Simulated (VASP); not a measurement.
Wanted: the native input for a VASP 6.6.1 run.

```
Task                   : relaxation of cell and atoms
Functional             : PBE
Potentials or basis    : VASP PAW PBE potentials, release 64 (Sb, C)
Cutoff                 : 600 eV
k mesh                 : 12 × 12 × 6
Occupations            : gaussian, width 0.1 eV
Spin                   : no spin polarisation
Dipole correction      : no
Further INCAR settings : ALGO = Normal; EDIFF = 1e-06; IBRION = 2; EDIFFG = -0.01; NSW = 100; ISIF = 3
```

The structure of SbC2 lies in POSCAR:

```
SbC2
1.0
    3.4493420558      0.0000000000      0.0000000000
   -1.7246710279      2.9872178467      0.0000000000
    0.0000000000      0.0000000000      7.9149320449
Sb C
2 4
Direct
    0.0000000000      0.0000000000      0.5000000000
    0.0000000000      0.0000000000      0.0000000000
    0.6666666667      0.3333333333      0.3353530478
    0.3333333333      0.6666666667      0.6646469522
    0.3333333333      0.6666666667      0.8353530478
    0.6666666667      0.3333333333      0.1646469522
```

The cell was generated, and may not be a known phase.

These files were run (other wordings do the same):

INCAR

```
PREC = Accurate
ENCUT = 600
EDIFF = 1E-6
ISMEAR = 0
SIGMA = 0.1
LREAL = F
LASPH = T
NELM = 60
ALGO = Normal
ISIF = 3
LWAVE = F
LCHARG = F
GGA = PE
IBRION = 2
NSW = 100
EDIFFG = -0.01
```

KPOINTS

```
Automatic mesh
0
Gamma
  12 12 6
```

Potentials or basis: VASP PAW PBE potentials, release 64 (Sb, C).

Run with:

```sh
$ cat potpaw_PBE.64/Sb/POTCAR potpaw_PBE.64/C/POTCAR > POTCAR
$ mpirun -np 1 vasp_std > vasp.out
```

It gave:

```yaml
Relaxed_volume: 13.09 Å³/atom
Relaxed_cell: a = 3.409 Å, b = 3.409 Å, c = 7.805 Å, α = 90.00°, β = 90.00°, γ = 120.00°
Space_group_after_relaxing_to_0.1_Å: P6_3/mmc (No. 194)
Energy_gained_by_relaxing: 6.2 meV/atom
Ionic_steps: 9
Pressure_after_relaxing: 0.0 GPa
Largest_force_after_relaxing: 0.004 eV/Å
Band_gap_on_the_k_mesh: zero (bands 13 and 14 overlap by 2.70 eV)
```

Caveat: spin-orbit coupling is left out, which moves the levels of the heavy elements.

It took 4.3 min on 1 thread of Intel(R) Xeon(R) 6975P-C (Granite Rapids), with other jobs on the host, peak memory 0.3 GiB.
